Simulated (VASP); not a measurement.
Runs of VASP 6.6.1 on Ti. The structure is that of space group P6_3/mmc (No. 194), or close to it. The cells are those of the table. 

```csv
task,level,potentials or basis,cell,k mesh,cutoff (eV),gap on the mesh (eV),pressure (GPa)
electric field gradients,LDA,"VASP PAW LDA potentials, release 64 (Ti_sv)","a = 2.950, b = 2.950, c = 4.680 Å, angles 90.0, 90.0, 120.0°, 2 atoms",13 × 13 × 7,400,none,(b)
electric field gradients,PBEsol,"VASP PAW PBE potentials, release 64 (Ti_sv)","a = 2.950, b = 2.950, c = 4.680 Å, angles 90.0, 90.0, 120.0°, 2 atoms",13 × 13 × 7,400,none,-6.6
single point,PBEsol,"VASP PAW PBE potentials, release 64 (Ti_sv)","a = 2.970, b = 2.970, c = 4.711 Å, angles 90.0, 90.0, 120.0°, 2 atoms",13 × 13 × 7,500,none,-7.8
relaxation of cell and atoms,PBEsol,"VASP PAW PBE potentials, release 64 (Ti_sv)","relaxed from a = 2.950, b = 2.950, c = 4.680 Å, angles 90.0, 90.0, 120.0°, 2 atoms",13 × 13 × 7,500,none,0.0
single point,PBEsol,"VASP PAW PBE potentials, release 64 (Ti_sv)","a = 2.930, b = 2.930, c = 4.649 Å, angles 90.0, 90.0, 120.0°, 2 atoms",13 × 13 × 7,500,none,-3.9
electric field gradients,PBEsol,"VASP PAW PBE potentials, release 64 (Ti_sv)","a = 2.950, b = 2.950, c = 4.680 Å, angles 90.0, 90.0, 120.0°, 2 atoms",6 × 6 × 3,400,none,(a)
```

Alike in all rows: no spin polarisation; smearing fermi-dirac 0.05 eV.

Estimate the missing entries.

(a) -6.2; (b) -10.5.

Caveats: some runs use coarse meshes; the PAW data sets were made with another functional, which shifts forces and pressure a little (at least some runs); the cell stands under tension (at least some runs).

A gap of «none» marks levels without a gap at the run's occupations.

Run times: 6 timed runs behind this (inputs of 2 atoms) took 10 s to 1.7 min of wall time each (median 31 s), on one MPI rank of Intel Xeon (Emerald Rapids) or Intel Xeon 8481C. Of these: PBEsol single point (2 runs), 26 to 37 s each; PBEsol cell relaxation, 1.7 min. Launch command: `mpirun -np 1 vasp_std > vasp.out`. The times give a sense of scale, and aren't a controlled comparison. The hosts were shared with other jobs, which can slow a run.
